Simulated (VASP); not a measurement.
Crystal: HoAuF4.

```xyz
6
Lattice="4.2307 0.0000 0.0000 0.0000 4.2307 0.0000 0.0000 0.0000 5.4002" Properties=species:S:1:pos:R:3 pbc="T T T"
Ho    2.1154    2.1154    2.7001
Au    2.1154    2.1154    0.0000
F     0.0000    2.1154    0.0000
F     2.1154    0.0000    0.0000
F     0.0000    0.0000    0.5733
F     0.0000    0.0000    4.8270
```

The cell was generated, and may not be a known phase.

```yaml
Program: VASP 6.6.1
Task: relaxation of cell and atoms
Functional: PBE
Potentials_or_basis: VASP PAW PBE potentials, release 64 (Ho_3, Au, F), 4f in core
Cutoff: 600 eV
k_mesh: 3 × 3 × 2
Occupations: gaussian, width 0.15 eV
Spin: no spin polarisation
```

At the start: pressure 37.0 GPa; volume 16.11 Å³/atom.

How do energy, volume and symmetry change on relaxing?

Over 16 steps the energy falls by 1945.4 meV/atom and the volume is 16.74 Å³/atom (+3.9 %); space group P4/mmm (No. 123, to 0.1 Å) before and after.

The path:
```tsv
step	energy change (eV)	largest force (eV/Å)	pressure (GPa)	volume (Å³)
1	0.0000	24.3870	37.00	96.66
2	-7.0438	0.1493	-14.86	157.89
3	-7.5029	0.5686	-14.62	151.68
4	-7.7645	0.9036	-14.30	147.21
5	-8.2229	1.8368	-12.40	131.64
6	-7.5494	3.4175	-6.04	113.30
7	-8.3166	1.8997	-12.10	129.51
8	-10.4349	1.8765	-6.70	105.92
9	-11.0673	1.4902	4.07	91.12
10	-11.4285	0.6482	5.44	91.83
11	-11.5027	0.1170	7.15	92.24
12	-11.6187	0.2485	-3.07	103.99
13	-11.6561	0.2199	-0.13	99.82
14	-11.6711	0.1324	-0.12	100.74
15	-11.6715	0.0890	-0.14	100.61
16	-11.6721	0.0446	0.16	100.42
```

Final structure:
```
Ho Au F
1.0
     3.92789    0.00000    0.00000
     0.00000    3.92789    0.00000
     0.00000    0.00000    6.50882
Ho Au F
1 1 4
Cartesian
  1.9639 1.9639 3.2544
  1.9639 1.9639 6.5088
  0.0000 1.9639 6.5088
  1.9639 0.0000 6.5088
  0.0000 0.0000 2.1185
  0.0000 0.0000 4.3903
```

Caveat: the k points lie up to 0.53 Å⁻¹ apart in the final cell, too coarse for converged energies and pressures of a metal; the standard files for N, O and F lose accuracy on very short bonds; a cell axis changed by over 15 % at a fixed basis, so the end point is rough; the run has no spin polarisation; the relaxation stopped at a loose force limit of 0.08 eV/Å, so its end isn't a converged minimum.

Run time: the PBE cell relaxation behind this (6 atoms in its input) needed 7.2 min of wall time on one MPI rank of Intel Xeon 6975P-C (Granite Rapids). Command: `mpirun -np 1 vasp_std > vasp.out`. The host was shared with other jobs.
